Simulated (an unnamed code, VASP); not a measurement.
**One calculation of SbPt, two programs**

```xyz
2
Lattice="0.0000 2.7747 2.7747 2.7747 0.0000 2.7747 2.7747 2.7747 0.0000" Properties=species:S:1:pos:R:3 pbc="T T T"
Pt    2.7747    2.7747    2.7747
Sb    0.0000    0.0000    0.0000
```

Alike in both runs: task single point; functional PBE; k mesh 12 × 12 × 12; occupations tetrahedron; no spin polarisation.

|  | VASP | unnamed code |
| --- | --- | --- |
| version | VASP 6.6.1 | unnamed code |
| potentials or method | VASP PAW PBE potentials, release 64 (Pt, Sb) | scalar-relativistic, plane waves, PAW |
| plane-wave cutoff (eV) | 500 | 420 |
| valence electrons in the cell | 15 | 33 |

VASP gave:

| Property | Result |
| --- | --- |
| gap on the k mesh at the Fermi level (eV) | none |
| pressure (GPa) | -0.3 |

Task: Which values does the unnamed code return?

Result: gap on the k mesh at the Fermi level (eV): none; pressure (GPa): 0.0.

A gap of «none» marks a metal or a gap that the smearing closes. VASP's potentials hold 15 valence electrons a cell and the unnamed code's 33, so a difference there can come from the potentials and not from the codes. The unnamed code's warnings: band table not solved further, tetrahedron derivatives may miss energy slope.

Spin-orbit coupling is off throughout.

Cost of the runs:

|  | VASP | unnamed code |
| --- | --- | --- |
| wall time | not given | 1.4 s |
| run on | 1 core | 2 threads |
| processor | Intel Xeon 8259CL | Arm Neoverse V2 |
| launch command | `mpirun -np 1 vasp_std > vasp.out` | `dft run input.yaml --threads 2 --pin off --max-ram 2662MiB --backend cpu --events-out ev --progress --plain --runs-dir out` |

Each run was timed once on a host shared with other jobs, which can slow it. A time includes anything else that the run computed. The unnamed code was a development build. These times show the scale of the cost.
